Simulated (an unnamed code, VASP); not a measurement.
# One calculation of Au, two programs

```
Au
1.0
    -1.65727    1.75671    1.65727
     1.65727   -1.75671    1.65727
     1.65727    1.75671   -1.65727
Au
1
Direct
  0.00000 0.00000 0.00000
```

Change from the starting cell: strain +0.0600 x Voigt [0, 1, 0, 0, 0, 0], atoms carried along.

Alike in both runs: task single point; functional PBEsol; k mesh 20 × 20 × 20; occupations gaussian, width 0.15 eV; no spin polarisation.

```csv
,VASP,unnamed code
version,VASP 6.6.1,unnamed code
potentials or method,"VASP PAW PBE potentials, release 64 (Au)","scalar-relativistic, plane waves, PAW"
plane-wave cutoff (eV),520,420
valence electrons in the cell,11,19
```

```csv
,VASP,unnamed code,unnamed code less VASP
gap on the k mesh at the Fermi level (eV),none,none,-
pressure (GPa),-15.0,-14.9,+0.13
"traceless stress, the component that is largest in VASP (GPa)",0.28,0.27,-0.005
```

VASP's potentials were made for PBE, not for PBEsol. A gap of «none» marks a metal or a gap that the smearing closes. VASP's potentials hold 11 valence electrons a cell and the unnamed code's 19, so a difference there can come from the potentials and not from the codes.

Neither program's run includes spin-orbit coupling.

Run times:

|  | VASP | unnamed code |
| --- | --- | --- |
| wall time | not given | 19 s |
| run on | 1 core | 1 thread |
| processor | Intel Xeon 6975P-C (Granite Rapids) | Intel Xeon at 2.5 GHz (Skylake/Cascade Lake) |
| launch command | `mpirun -np 1 vasp_std > vasp.out` | `dft run input.yaml --threads 1 --pin off --max-ram 2560MiB --backend cpu --events-out ev --progress --plain --runs-dir out` |

Each run was timed once on a host shared with other jobs, which can slow it. A time includes anything else that the run computed. The unnamed code was a development build. These times show the scale of the cost.
